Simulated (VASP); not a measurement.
A run of VASP 6.6.1 is set up as follows.

INCAR

```
PREC = Accurate
ENCUT = 520
EDIFF = 1E-7
ISMEAR = 0
SIGMA = 0.05
LREAL = Auto
LASPH = T
NELM = 100
ALGO = Normal
ISIF = 2
LWAVE = F
LCHARG = F
LDIPOL = T
IDIPOL = 3
DIPOL = 0.5 0.5 0.288
NBANDS = 108
LUSENCCL = F
```

The input KPOINTS:

```
Automatic mesh
0
Gamma
  4 4 1
```

Contents of POSCAR:

```
HC20
1.0
    7.2015518731      0.0000000000      0.0000000000
   -3.3194130427      7.7907812636      0.0000000000
    0.0000000000      0.0000000000     22.7916832250
C H
40 2
Direct
    0.2501129010      0.1667043003      0.1755026147
    0.2501129010      0.6667043003      0.1755026147
    0.7501129009      0.1667043003      0.1755026147
    0.7501129009      0.6667043003      0.1755026147
    0.2498870990      0.3332956997      0.1755026147
    0.2498870990      0.8332956997      0.1755026147
    0.7498870990      0.3332956997      0.1755026147
    0.7498870990      0.8332956997      0.1755026147
    0.2501129010      0.4167043003      0.2291325538
    0.2501129010      0.9167043003      0.2291325538
    0.7501129009      0.4167043003      0.2291325538
    0.7501129009      0.9167043003      0.2291325538
    0.2498870990      0.0832956997      0.2291325538
    0.2498870991      0.5832956997      0.2291325538
    0.7498870990      0.0832956997      0.2291325538
    0.7498870990      0.5832956997      0.2291325538
    0.2500458055      0.1676520614      0.2827258575
    0.2500458055      0.6676520614      0.2827258575
    0.7500458055      0.1676520614      0.2827258575
    0.7500458055      0.6676520614      0.2827258575
    0.2499541945      0.3323479386      0.2827258575
    0.2499541945      0.8323479386      0.2827258575
    0.7499541945      0.3323479386      0.2827258575
    0.7499541945      0.8323479386      0.2827258575
    0.2500622594      0.4183368654      0.3365410697
    0.2500622594      0.9183368654      0.3365410697
    0.7500622594      0.4183368654      0.3365410697
    0.7500622594      0.9183368654      0.3365410697
    0.2499377406      0.0816631346      0.3365410697
    0.2499377406      0.5816631346      0.3365410697
    0.7499377406      0.0816631346      0.3365410697
    0.7499377406      0.5816631346      0.3365410697
    0.2501903787      0.1771682769      0.3857408485
    0.2501903787      0.6771682769      0.3857408485
    0.7501903787      0.1771682769      0.3857408485
    0.7501903787      0.6771682769      0.3857408485
    0.2498096213      0.3228317231      0.3857408485
    0.2498096213      0.8228317231      0.3857408485
    0.7498096213      0.3228317231      0.3857408485
    0.7498096213      0.8228317231      0.3857408485
    0.9998096213      0.2685715476      0.4195251018
    0.9998096213      0.3770918985      0.4195251018
```

Potentials or basis: VASP PAW LDA potentials, release 64 (C, H).

Command:

```sh
$ cat potpaw_LDA.64/C/POTCAR potpaw_LDA.64/H/POTCAR > POTCAR
$ mpirun -np 1 vasp_std > vasp.out
```

(1) Estimate the largest force.

(2) Predict the band gap on the k mesh.

Answers

(1) 6.971 eV/Å.

(2) 0.05 eV (least direct gap 0.08 eV).

Cost: the LDA single point behind this (42 atoms in its input) needed 6.3 min (wall time) on one NVIDIA H100 GPU, with one MPI rank of AMD EPYC 7R13 (Zen 3). The host and GPU were shared with other jobs, which can slow a run.
